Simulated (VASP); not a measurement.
# AlNi (Pm-3m) in VASP: further runs

The runs below take AlNi through single point, with PBEsol+D3(BJ).

All numbers are computed with VASP 6.6.1; they aren't measurements. Logs are shortened: lines on timing, memory, paths and dates and some standing lists are left out, and cuts for length are marked.

### Step 1. The cell of the first run

Symmetry: Pm-3m, No. 221, cubic system. The conventional cell has a = 2.857 Å, b = 2.857 Å, c = 2.857 Å, α = 90.00°, β = 90.00°, γ = 90.00°. Within 3.3 Å of Al (site symmetry m-3m) lie 8 Ni at 2.47 Å and 6 Al at 2.86 Å. Within 3.3 Å of Ni (site symmetry m-3m) lie 8 Al at 2.47 Å and 6 Ni at 2.86 Å.

### Step 2. Single point, PBEsol+D3(BJ), collinear spin, ferromagnetic start

Contents of INCAR:

```
SYSTEM = AlNi
PREC = Accurate ; ENCUT = 600
EDIFF = 1E-6 ; ISMEAR = 1
SIGMA = 0.1 ; LREAL = .False.
LASPH = .True. ; NELM = 200
ALGO = Normal ; ISIF = 2
LWAVE = .False. ; LCHARG = .True.
ISPIN = 2 ; MAGMOM = 0 2
LORBIT = 11 ; LMAXMIX = 4
GGA = PS ; IVDW = 12
LELF = .True. ; LVHAR = .True.
NBANDS = 18 ; GGA_COMPAT = .False.
```

Contents of KPOINTS:

```
regular mesh
0
Gamma
  10 10 10
  0 0 0
```

Contents of POSCAR:

```
AlNi
1.0
    2.8567887713      0.0000000000      0.0000000000
    0.0000000000      2.8567887713      0.0000000000
    0.0000000000      0.0000000000      2.8567887713
Al Ni
1 1
Direct
    0.0000000000      0.0000000000      0.0000000000
    0.5000000000      0.5000000000      0.5000000000
```

Potentials or basis: VASP PAW PBE potentials, release 64 (Al, Ni).

The run is started by

```
$ cat potpaw_PBE.64/Al/POTCAR potpaw_PBE.64/Ni/POTCAR > POTCAR
$ mpirun -np 1 vasp_std > vasp.out
```

OUTCAR:

```text
SYSTEM = AlNi
   PREC = Accurate
   ENCUT = 600
   EDIFF = 1E-6
   ISMEAR = 1
   LREAL = .False.
   LASPH = .True.
   NELM = 200
   ISIF = 2
   ISPIN = 2
   LORBIT = 11
   GGA = PS
   IVDW = 12
 IVDW          = 12

 ion  position               nearest neighbor table
   1  0.000  0.000  0.000-   2 2.47   2 2.47   2 2.47   2 2.47   2 2.47   2 2.47   2 2.47   2 2.47

   2  0.500  0.500  0.500-   1 2.47   1 2.47   1 2.47   1 2.47   1 2.47   1 2.47   1 2.47   1 2.47

  LATTYP: Found a simple cubic cell.
 ALAT       =     2.8567887713

  Lattice vectors:

 A1 = (   2.8567887713,   0.0000000000,   0.0000000000)
 A2 = (   0.0000000000,   2.8567887713,   0.0000000000)
 A3 = (   0.0000000000,   0.0000000000,   2.8567887713)

Analysis of symmetry for initial positions (statically):
=====================================================================
 Subroutine PRICEL returns:
 Original cell was already a primitive cell.

 Routine SETGRP: Setting up the symmetry group for a
 simple cubic supercell.

 Subroutine GETGRP returns: Found 48 space group operations
 (whereof 48 operations were pure point group operations)
 out of a pool of 48 trial point group operations.

The static configuration has the point symmetry O_h .

Analysis of symmetry for dynamics (positions and initial velocities):
=====================================================================
 Subroutine PRICEL returns:
 Original cell was already a primitive cell.

 Routine SETGRP: Setting up the symmetry group for a
 simple cubic supercell.

 Subroutine GETGRP returns: Found 48 space group operations
 (whereof 48 operations were pure point group operations)
 out of a pool of 48 trial point group operations.

The dynamic configuration has the point symmetry O_h .

Analysis of structural, dynamic, and magnetic symmetry:
=====================================================================
 Subroutine PRICEL returns:
 Original cell was already a primitive cell.

 Routine SETGRP: Setting up the symmetry group for a
 simple cubic supercell.

 Subroutine GETGRP returns: Found 48 space group operations
 (whereof 48 operations were pure point group operations)
 out of a pool of 48 trial point group operations.

The overall configuration has the point symmetry O_h .

 Subroutine INISYM returns: Found 48 space group operations
 (whereof 48 operations are pure point group operations),
 and found     1 'primitive' translations

----------------------------------------------------------------------------------------

                                     Primitive cell

  volume of cell :      23.3149

  direct lattice vectors                    reciprocal lattice vectors
     2.856788771  0.000000000  0.000000000     0.350043381  0.000000000  0.000000000
     0.000000000  2.856788771  0.000000000     0.000000000  0.350043381  0.000000000
     0.000000000  0.000000000  2.856788771     0.000000000  0.000000000  0.350043381

  length of vectors
     2.856788771  2.856788771  2.856788771     0.350043381  0.350043381  0.350043381

  position of ions in fractional coordinates (direct lattice)
     0.000000000  0.000000000  0.000000000
     0.500000000  0.500000000  0.500000000

  ion indices of the primitive-cell ions
   primitive index   ion index
                 1           1
                 2           2

----------------------------------------------------------------------------------------

 KPOINTS: regular mesh

Automatic generation of k-mesh.
 Grid dimensions read from file:
 generate k-points for:   10   10   10

 Generating k-lattice:

  Cartesian coordinates                     Fractional coordinates (reciprocal lattice)
     0.035004338  0.000000000  0.000000000     0.100000000  0.000000000  0.000000000
     0.000000000  0.035004338  0.000000000     0.000000000  0.100000000  0.000000000
     0.000000000  0.000000000  0.035004338     0.000000000  0.000000000  0.100000000

  Length of vectors
     0.035004338  0.035004338  0.035004338

  Shift w.r.t. Gamma in fractional coordinates (k-lattice)
     0.000000000  0.000000000  0.000000000

 Subroutine IBZKPT returns following result:
 ===========================================

 Found     56 irreducible k-points:

 Following reciprocal coordinates:
            Coordinates               Weight
  0.000000  0.000000  0.000000      1.000000
  0.100000  0.000000  0.000000      6.000000
  0.200000  0.000000  0.000000      6.000000
  0.300000  0.000000  0.000000      6.000000
  0.400000  0.000000  0.000000      6.000000
  0.500000  0.000000  0.000000      3.000000
[... 16 lines left out ...]
  0.200000  0.100000  0.100000     24.000000
  0.300000  0.100000  0.100000     24.000000
 [... further k-points ...]
   k-points           NKPTS =     56   k-points in BZ     NKDIM =     56   number of bands    NBANDS=     18
   number of dos      NEDOS =    301   number of ions     NIONS =      2
   total plane-waves  NPLWV =  13824
   dimension x,y,z NGX =    24 NGY =   24 NGZ =   24
   dimension x,y,z NGXF=    48 NGYF=   48 NGZF=   48
   ions per type =               1   1
   NGX,Y,Z   is equivalent  to a cutoff of  13.97, 13.97, 13.97 a.u.
   NGXF,Y,Z  is equivalent  to a cutoff of  27.93, 27.93, 27.93 a.u.
 SYSTEM =  AlNi
   PREC   = accura    normal or accurate (medium, high low for compatibility)
   ISTART =      0    job   : 0-new  1-cont  2-samecut
   ICHARG =      2    charge: 1-file 2-atom 10-const
   ISPIN  =      2    spin polarized calculation?
   LNONCOLLINEAR =      F non collinear calculations
   LSORBIT =      F    spin-orbit coupling
   LASPH  =      T    aspherical Exc in radial PAW
   ENCUT  =  600.0 eV  44.10 Ry    6.64 a.u.   5.71  5.71  5.71*2*pi/ulx,y,z
   NELM   =    200;   NELMIN=  2; NELMDL= -5     # of ELM steps
   EDIFF  = 0.1E-05   stopping-criterion for ELM
   LREAL  =      F    real-space projection
   EDIFFG = 0.1E-04   stopping-criterion for IOM
   NSW    =      0    number of steps for IOM
   IBRION =     -1    ionic relax: 0-MD 1-quasi-New 2-CG
   NFREE  =      0    steps in history (QN), initial steepest desc. (CG)
   ISIF   =      2    stress and relaxation
   ISYM   =      2    0-nonsym 1-usesym 2-fastsym
   POTIM  = 0.5000    time-step for ionic-motion
   TEBEG  =    0.0;   TEEND  =   0.0 temperature during run
   PSTRESS=    0.0 pullay stress
   NELECT =      13.0000    total number of electrons
   NUPDOWN=      -1.0000    fix difference up-down
   EMIN   =  10.00;   EMAX   =-10.00  energy-range for DOS
   EFERMI =   0.00;   METHOD = LEGACY
   ISMEAR =     1;   SIGMA  =   0.10  broadening in eV -4-tet -1-fermi 0-gaus
   EFERMI_NEDOS =   21; number of points for ismear=-14 and -15
   IALGO  =     38    algorithm
   IMIX   =      4    mixing-type and parameters
     AMIX     =   0.40;   BMIX     =  1.00
     AMIX_MAG =   1.60;   BMIX_MAG =  1.00
  volume/ion in A,a.u.               =      11.66        78.67
  Fermi-wavevector in a.u.,A,eV,Ry     =   1.347445  2.546302 24.702859  1.815609
  Thomas-Fermi vector in A             =   2.475195
   LORBIT       =     11    0 simple, 1 ext, 2 COOP (PROOUT), +10 PAW based schemes
   GGA     = PS    functional components
   LHFCALC =     F    Hartree Fock is set to
   AEXX    =    0.0000 exact exchange contribution
   IVDW    =    12    specifies the selected vdW correction
   LEPSILON=     F    determine dielectric tensor
   LRPA    =     F    only Hartree local field effects (RPA)
 spin polarized calculation
 Methfessel and Paxton  Order N= 1 SIGMA  =   0.10
  energy-cutoff  :      600.00
  volume of cell :       23.31
 maximum number of plane-waves:       804
 NGX is ok and might be reduce to    24

 number of electron      13.0000008 magnetization      -0.0002214

 number of electron      13.0000008 magnetization       0.0003898

 Free energy of the ion-electron system (eV)
  ---------------------------------------------------
  ext. energy  EPLUGINS =         0.00000000
  ---------------------------------------------------
  free energy    TOTEN  =       -11.59108687 eV

  energy without entropy =      -11.59110894  energy(sigma->0) =      -11.59109423

 E-fermi :  10.2604     XC(G=0): -12.2894

 val. band max:       10.2238935315   @ k =   0.4000   0.4000   0.2000
 cond. band min:      10.3295575643   @ k =   0.4000   0.3000   0.2000
 fundamental gap:      0.1056640327
 Fermi energy:        10.2604006637

 spin component 1

 k-point     1 :       0.0000    0.0000    0.0000
  band No.  band energies     occupation
      1      -1.0835      1.00000
      2       6.8765      1.00000
      3       6.8765      1.00000
      4       8.6432      1.00000
      5       8.6432      1.00000
      6       8.6432      1.00000
[... 10 lines left out ...]
     17      33.8496      0.00000
     18      33.8496      0.00000
[... 463 lines left out ...]
 k-point    24 :       0.3000    0.1000    0.1000
  band No.  band energies     occupation
      1       0.9202      1.00000
      2       6.2759      1.00000
      3       7.2125      1.00000
      4       8.0297      1.00000
      5       8.1131      1.00000
      6       8.5533      1.00000
[... 10 lines left out ...]
     17      31.6088      0.00000
     18      35.9427      0.00000

 [... further k-points ...]

 spin component 2

 k-point     1 :       0.0000    0.0000    0.0000
  band No.  band energies     occupation
      1      -1.0836      1.00000
      2       6.8767      1.00000
      3       6.8767      1.00000
      4       8.6434      1.00000
      5       8.6434      1.00000
      6       8.6434      1.00000
[... 10 lines left out ...]
     17      33.8495      0.00000
     18      33.8495      0.00000
[... 463 lines left out ...]
 k-point    24 :       0.3000    0.1000    0.1000
  band No.  band energies     occupation
      1       0.9201      1.00000
      2       6.2760      1.00000
      3       7.2127      1.00000
      4       8.0299      1.00000
      5       8.1132      1.00000
      6       8.5535      1.00000
[... 10 lines left out ...]
     17      31.6088      0.00000
     18      35.9427      0.00000

 [... further k-points ...]

------------------------ aborting loop because EDIFF is reached ----------------------------------------

 Edisp (eV)   -0.83676

 E8    (eV) :    -0.5563

  FORCE on cell =-STRESS in cart. coord.  units (eV):
  Direction    XX          YY          ZZ          XY          YZ          ZX
  --------------------------------------------------------------------------------------
  -------------------------------------------------------------------------------------
  Total      -0.70255    -0.70255    -0.70255    -0.00000     0.00000    -0.00000
  in kB     -48.27868   -48.27868   -48.27868    -0.00000     0.00000    -0.00000
  external pressure =      -48.28 kB  Pullay stress =        0.00 kB

 VOLUME and BASIS-vectors are now :
 -----------------------------------------------------------------------------
  energy-cutoff  :      600.00
  volume of cell :       23.31
      direct lattice vectors                 reciprocal lattice vectors
     2.856788771  0.000000000  0.000000000     0.350043381  0.000000000  0.000000000
     0.000000000  2.856788771  0.000000000     0.000000000  0.350043381  0.000000000
     0.000000000  0.000000000  2.856788771     0.000000000  0.000000000  0.350043381

 POSITION                                       TOTAL-FORCE (eV/Angst)
 -----------------------------------------------------------------------------------
      0.00000      0.00000      0.00000         0.000000      0.000000      0.000000
      1.42839      1.42839      1.42839         0.000000      0.000000      0.000000
 -----------------------------------------------------------------------------------
    total drift:                                0.000000      0.000000     -0.000000

  FREE ENERGIE OF THE ION-ELECTRON SYSTEM (eV)
  ---------------------------------------------------
  free  energy   TOTEN  =       -12.4278485245 eV

  energy  without entropy=      -12.4278705909  energy(sigma->0) =      -12.42785588

 total charge

# of ion       s       p       d       tot
------------------------------------------
    1        0.385   0.424   0.000   0.809
    2        0.489   0.543   8.491   9.523
--------------------------------------------------
tot          0.874   0.966   8.491  10.332

 magnetization (x)

# of ion       s       p       d       tot
------------------------------------------
    1        0.000   0.000   0.000   0.000
    2       -0.000  -0.000   0.000   0.000
--------------------------------------------------
tot         -0.000  -0.000   0.000   0.000
```

Run time: 36 s. Hardware: 1 thread of Intel Xeon 8481C, shared host; peak memory 0.19 GiB.

What came out:

| Quantity | Value |
| --- | --- |
| Free energy | -12.4278 eV |
| Pressure | -4.8 GPa |
| Net moment | 0.00 μB per cell |
| Valence electrons inside the program's atomic spheres | Al 0.81; Ni 9.52 |
| Dispersion energy per atom | -0.418 eV |

Caveat: the cell stands under tension; the moments typed at the start vanished in this run; the PAW data sets were made with another functional, which shifts forces and pressure a little.

### Step 3. Single point, PBEsol+D3(BJ), collinear spin, ferromagnetic start

This run uses another cell than the first one, of 12.85 Å³/atom.

Contents of INCAR:

```
ALGO = Normal
EDIFF = 1E-6
ENCUT = 600
GGA = PS
GGA_COMPAT = False
ISIF = 2
ISMEAR = 1
ISPIN = 2
IVDW = 12
LASPH = True
LCHARG = True
LELF = True
LMAXMIX = 4
LORBIT = 11
LREAL = False
LVHAR = True
LWAVE = False
MAGMOM = 0 2
NBANDS = 18
NELM = 200
PREC = Accurate
SIGMA = 0.1
```

Contents of KPOINTS:

```
k-points
0
Gamma
  10 10 10
```

Contents of POSCAR:

```
AlNi
1.0
    2.9512958447      0.0000000000      0.0000000000
    0.0000000000      2.9512958447      0.0000000000
    0.0000000000      0.0000000000      2.9512958447
Al Ni
1 1
Direct
    0.0000000000      0.0000000000      0.0000000000
    0.5000000000      0.5000000000      0.5000000000
```

Potentials or basis: VASP PAW PBE potentials, release 64 (Al, Ni).

The run is started by

```
$ cat potpaw_PBE.64/Al/POTCAR potpaw_PBE.64/Ni/POTCAR > POTCAR
$ mpirun -np 1 vasp_std > vasp.out
```

OUTCAR:

```text
EDIFF = 1E-6
   ENCUT = 600
   GGA = PS
   ISIF = 2
   ISMEAR = 1
   ISPIN = 2
   IVDW = 12
   LASPH = True
   LORBIT = 11
   LREAL = False
   NELM = 200
   PREC = Accurate
 IVDW          = 12

 ion  position               nearest neighbor table
   1  0.000  0.000  0.000-   2 2.56   2 2.56   2 2.56   2 2.56   2 2.56   2 2.56   2 2.56   2 2.56

   2  0.500  0.500  0.500-   1 2.56   1 2.56   1 2.56   1 2.56   1 2.56   1 2.56   1 2.56   1 2.56

  LATTYP: Found a simple cubic cell.
 ALAT       =     2.9512958447
[... 1232 lines left out ...]
  in kB    -176.92498  -176.92498  -176.92498     0.00000    -0.00000     0.00000
  external pressure =     -176.92 kB  Pullay stress =        0.00 kB

 VOLUME and BASIS-vectors are now :
 -----------------------------------------------------------------------------
  energy-cutoff  :      600.00
  volume of cell :       25.71
      direct lattice vectors                 reciprocal lattice vectors
     2.951295845  0.000000000  0.000000000     0.338834211  0.000000000  0.000000000
     0.000000000  2.951295845  0.000000000     0.000000000  0.338834211  0.000000000
     0.000000000  0.000000000  2.951295845     0.000000000  0.000000000  0.338834211

 POSITION                                       TOTAL-FORCE (eV/Angst)
 -----------------------------------------------------------------------------------
      0.00000      0.00000      0.00000         0.000000      0.000000      0.000000
      1.47565      1.47565      1.47565         0.000000      0.000000      0.000000
 -----------------------------------------------------------------------------------
    total drift:                                0.000000      0.000000     -0.000000

  FREE ENERGIE OF THE ION-ELECTRON SYSTEM (eV)
  ---------------------------------------------------
  free  energy   TOTEN  =       -12.2512240331 eV

  energy  without entropy=      -12.2507770073  energy(sigma->0) =      -12.25107502

 total charge

# of ion       s       p       d       tot
------------------------------------------
    1        0.377   0.381   0.000   0.758
    2        0.451   0.461   8.447   9.359
--------------------------------------------------
tot          0.828   0.842   8.447  10.117

 magnetization (x)

# of ion       s       p       d       tot
------------------------------------------
    1        0.000  -0.000   0.000   0.000
    2       -0.000  -0.000   0.000   0.000
--------------------------------------------------
tot         -0.000  -0.000   0.000   0.000
```

Wall time 35 s (1 thread of Intel Xeon (Emerald Rapids), shared host); peak memory 0.19 GiB.

What came out:

```yaml
Free_energy: -12.2512 eV
Pressure: -17.7 GPa
Net_moment: 0.00 μB per cell
Valence_electrons_inside_the_program's_atomic_spheres: Al 0.76; Ni 9.36
Dispersion_energy_per_atom: -0.380 eV
```

Caveat: the cell stands under tension; the moments typed at the start vanished in this run; the PAW data sets were made with another functional, which shifts forces and pressure a little.

### Step 4. Single point, PBEsol+D3(BJ), collinear spin, ferromagnetic start

This run uses another cell than the first one, of 10.76 Å³/atom.

Contents of INCAR:

```
  PREC = Accurate
  ENCUT = 600
  EDIFF = 1E-6
  ISMEAR = 1
  SIGMA = 0.1
  LREAL = F
  LASPH = T
  NELM = 200
  ALGO = Normal
  ISIF = 2
  LWAVE = F
  LCHARG = T
  ISPIN = 2
  MAGMOM = 0 2
  LORBIT = 11
  LMAXMIX = 4
  GGA = PS
  IVDW = 12
  LELF = T
  LVHAR = T
  NBANDS = 18
  GGA_COMPAT = F
```

Contents of KPOINTS:

```
Automatic mesh
0
Gamma
  10 10 10
```

Contents of POSCAR:

```
AlNi
1.0
    2.7815749170      0.0000000000      0.0000000000
    0.0000000000      2.7815749170      0.0000000000
    0.0000000000      0.0000000000      2.7815749170
Al Ni
1 1
Direct
    0.0000000000      0.0000000000      0.0000000000
    0.5000000000      0.5000000000      0.5000000000
```

The run is started by

```
$ cat potpaw_PBE.64/Al/POTCAR potpaw_PBE.64/Ni/POTCAR > POTCAR
$ mpirun -np 1 vasp_std > vasp.out
```

Run time: 43 s. Hardware: 1 thread of Intel Xeon (Emerald Rapids), shared host; peak memory 0.18 GiB.

The run converged. Its results:

* Free energy: -12.3985 eV
* Pressure: 10.9 GPa
* Net moment: 0.00 μB per cell
* Valence electrons inside the program's atomic spheres: Al 0.86; Ni 9.68
* Dispersion energy per atom: -0.453 eV

Levels at points of the mesh, in eV from the Fermi level:
Spin up:
```csv
k point,band 3,band 4,band 5,band 6,band 7,band 8,band 9,band 10
"(0.00, 0.00, 0.00)",-3.79,-1.78,-1.78,-1.78,5.95,5.95,5.95,8.48
"(0.50, 0.00, 0.00)",-3.23,-2.59,-2.59,-1.68,-0.72,8.39,10.50,10.50
"(0.50, 0.50, 0.00)",-3.19,-3.19,-2.42,-2.42,-1.17,1.65,3.01,13.48
"(0.50, 0.50, 0.50)",-4.67,-1.13,-1.13,1.87,1.87,1.87,4.68,4.94
```
Spin down:
```csv
k point,band 2,band 3,band 4,band 5,band 6,band 7,band 8,band 9,band 10,band 11
"(0.00, 0.00, 0.00)",-3.79,-3.79,-1.78,-1.78,-1.78,5.95,5.95,5.95,8.48,8.48
"(0.50, 0.00, 0.00)",-7.35,-3.23,-2.59,-2.59,-1.68,-0.72,8.39,10.50,10.50,11.97
"(0.50, 0.50, 0.00)",-3.89,-3.19,-3.19,-2.42,-2.42,-1.17,1.65,3.01,13.48,15.97
"(0.50, 0.50, 0.50)",-4.67,-4.67,-1.13,-1.13,1.87,1.87,1.87,4.68,4.94,4.94
```

Caveat: the cell stands under pressure; the moments typed at the start vanished in this run; the PAW data sets were made with another functional, which shifts forces and pressure a little.
